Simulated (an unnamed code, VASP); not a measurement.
## One calculation of MnS, two programs

```
Mn S
1.0
     0.00000    2.46876    2.46876
     2.46876    0.00000    2.46876
     2.46876    2.46876    0.00000
Mn S
1 1
Direct
  0.00000 0.00000 0.00000
  0.50000 0.50000 0.50000
```

Alike in both runs: functional PBEsol; k mesh 14 × 14 × 14; occupations gaussian, width 0.1 eV; collinear spin.

The unnamed code relaxed the structure, and its values are those at the end. VASP's run is a single point on that final structure, the one shown.

```csv
,VASP,unnamed code
version,VASP 6.6.1,unnamed code
potentials or method,"VASP PAW PBE potentials, release 64 (Mn_pv, S)","scalar-relativistic, plane waves, PAW"
plane-wave cutoff (eV),520,420
valence electrons in the cell,19,21
```

|  | VASP | unnamed code | unnamed code less VASP |
| --- | --- | --- | --- |
| gap on the k mesh at the Fermi level (eV) | none | none | - |
| pressure (GPa) | 0.3 | 0.0 | -0.26 |
| net moment per atom (μB) | 2.05 | 2.05 | -0.002 |
| size of the moment on the site where the two differ most (μB) | 3.79 | 3.67 | -0.118 |

VASP's potentials were made for PBE, not for PBEsol. Site moments also hang on the region over which each program counts them. A gap of «none» marks a metal or a gap that the smearing closes. VASP's potentials hold 19 valence electrons a cell and the unnamed code's 21, so a difference there can come from the potentials and not from the codes.

How long it took:

|  | unnamed code | VASP |
| --- | --- | --- |
| wall time | 37 s | not given |
| run on | 1 thread | 1 core |
| processor | Intel Xeon at 2.7 GHz | Intel Xeon 6975P-C (Granite Rapids) |
| launch command | `dft run input.yaml --threads 1 --pin off --max-ram 2560MiB --backend cpu --events-out ev --progress --plain --runs-dir out` | `mpirun -np 1 vasp_std > vasp.out` |

Each run was timed once on a shared host, so it is rough. The unnamed code's time covers its whole relaxation, of 4 steps. The unnamed code was a development build.
